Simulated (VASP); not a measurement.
A run of VASP 6.6.1 is set up as follows.

INCAR

```
PREC = Accurate
ENCUT = 520
EDIFF = 1E-7
ISMEAR = 0
SIGMA = 0.1
LREAL = False
LASPH = True
NELM = 100
ALGO = Normal
ISIF = 2
LWAVE = False
LCHARG = False
GGA = PE
NBANDS = 42
```

File KPOINTS:

```
regular mesh
0
Gamma
  4 4 6
```

POSCAR

```
Zr3TiC4
1.0
    3.4511668400     -4.8806869600      0.0000000000
    3.4511668400      4.8806869600      0.0000000000
    0.0000000000      0.0000000000      3.4511668400
Zr Ti C
3 1 4
Direct
    0.5000000000      0.5000000000      0.0000000000
    0.5000000000      0.0000000000      0.5000000000
    0.0000000000      0.5000000000      0.5000000000
    0.0000000000      0.0000000000      0.0000000000
    0.7500000000      0.2500000000      0.0000000000
    0.7500000000      0.7500000000      0.5000000000
    0.2500000000      0.2500000000      0.5000000000
    0.2500000000      0.7500000000      0.0000000000
```

Potentials or basis: VASP PAW PBE potentials, release 64 (Zr_sv, Ti_sv, C).

Command:

```sh
$ cat potpaw_PBE.64/Zr_sv/POTCAR potpaw_PBE.64/Ti_sv/POTCAR potpaw_PBE.64/C/POTCAR > POTCAR
$ mpirun -np 1 vasp_std > vasp.out
```

(1) Predict the band gap on the k mesh.

(2) Predict the largest force.

Results:

(1) zero (bands 32 and 33 overlap by 1.10 eV).

(2) 0.546 eV/Å.

Caveat: the cell stands under tension.

The PBE single point behind this (8 atoms in its input) took 96 s (wall time) on one MPI rank of Intel Xeon 6975P-C (Granite Rapids). The host was shared, so the time is rough.
